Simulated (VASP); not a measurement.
Here is a VASP 6.6.1 calculation.

POSCAR

```
RaS
1.0
    4.5139646559      0.0000000000      0.0000000000
   -2.2569823279      3.9092080638      0.0000000000
    0.0000000000      0.0000000000      4.1220952312
Ra S
1 1
Direct
    0.0000000000      0.0000000000      0.0000000000
    0.6666666667      0.3333333333      0.5000000000
```

The input INCAR.step1:

```
SYSTEM = RaS
  ALGO = Normal
  EDIFF = 1E-4
  ENCUT = 600
  GGA = PE
  ISMEAR = 0
  LASPH = .TRUE.
  LCHARG = .FALSE.
  LREAL = .FALSE.
  LWAVE = .TRUE.
  NELM = 100
  PREC = Accurate
  SIGMA = 0.05
```

Contents of INCAR.step2:

```
SYSTEM = RaS
  ALGO = Normal
  EDIFF = 1E-6
  EDIFFG = -0.01
  ENCUT = 600
  IBRION = 2
  ISIF = 4
  ISMEAR = 0
  ISTART = 1
  LASPH = .TRUE.
  LCHARG = .FALSE.
  LMIXTAU = .TRUE.
  LREAL = .FALSE.
  LWAVE = .FALSE.
  METAGGA = R2SCAN
  NELM = 100
  NSW = 60
  PREC = Accurate
  SIGMA = 0.05
```

Contents of KPOINTS:

```
k-points
0
G
  6 6 6
  0 0 0
```

Potentials or basis: VASP PAW PBE potentials, release 64 (Ra_sv, S).

Run with:

```console
$ cat potpaw_PBE.64/Ra_sv/POTCAR potpaw_PBE.64/S/POTCAR > POTCAR
$ cp INCAR.step1 INCAR
$ mpirun -np 1 vasp_std > vasp.out
$ cp INCAR.step2 INCAR
$ mpirun -np 1 vasp_std > vasp.out
```

Q: Estimate the band gap on the k mesh.

A: 2.43 eV.

Final structure:
```
Ra S
1.0
     4.51881    0.00000    0.00000
    -2.25941    3.91341    0.00000
     0.00000    0.00000    4.11325
Ra S
1 1
Direct
  0.00000 0.00000 0.00000
  0.66667 0.33333 0.50000
```

Caveat: spin-orbit coupling is left out, which moves the levels of the heavy elements. A k mesh can miss the band edges.

The r2SCAN cell relaxation behind this (2 atoms in its input) needed 2.9 min (wall time) on one MPI rank of AMD EPYC 7R13 (Zen 3). The host was shared with other jobs, which can slow a run.
